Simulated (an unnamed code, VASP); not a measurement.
# Two plane-wave programs on TiS2

```
S Ti
1.0
     3.35548    0.00000    0.00000
    -1.67774    2.90593    0.00000
     0.00000    0.00000   24.42000
S Ti
2 1
Direct
  0.00000 0.00000 0.57256
  0.66667 0.33333 0.68957
  0.33333 0.66667 0.63104
```

Alike in both runs: task single point; functional PBEsol; k mesh 12 × 12 × 1; occupations gaussian, width 0.04 eV; no spin polarisation.

|  | VASP | unnamed code |
| --- | --- | --- |
| version | VASP 6.6.1 | unnamed code |
| potentials or method | VASP PAW PBE potentials, release 64 (S, Ti_sv), cutoff 400 eV | scalar-relativistic, plane waves, PAW |
| valence electrons in the cell | 24 | 24 |

|  | VASP | unnamed code | unnamed code less VASP |
| --- | --- | --- | --- |
| gap on the k mesh at the Fermi level (eV) | none | none | - |
| rms of the force components (eV/Å) | 0.033 | 0.044 | +0.0110 |

VASP's potentials were made for PBE, not for PBEsol, and the unnamed code warns of the same on its side. A gap of «none» marks a metal or a gap that the smearing closes. The functional is the same, so the differences come from potentials, cutoffs and numerics.

Cost of the runs:

|  | VASP | unnamed code |
| --- | --- | --- |
| wall time | not given | 3.8 s |
| run on | 1 core | 2 threads |
| processor | Intel Xeon 8259CL | Intel Xeon 6975P-C (Granite Rapids) |
| launch command | `mpirun -np 1 vasp_std > vasp.out` | `dft run input.yaml --threads 2 --pin off --max-ram 5120MiB --backend cpu --events-out ev --progress --plain --runs-dir out` |

Each run was timed once on a host shared with other jobs, which can slow it. A time includes anything else that the run computed. The unnamed code was a development build. These times show the scale of the cost.
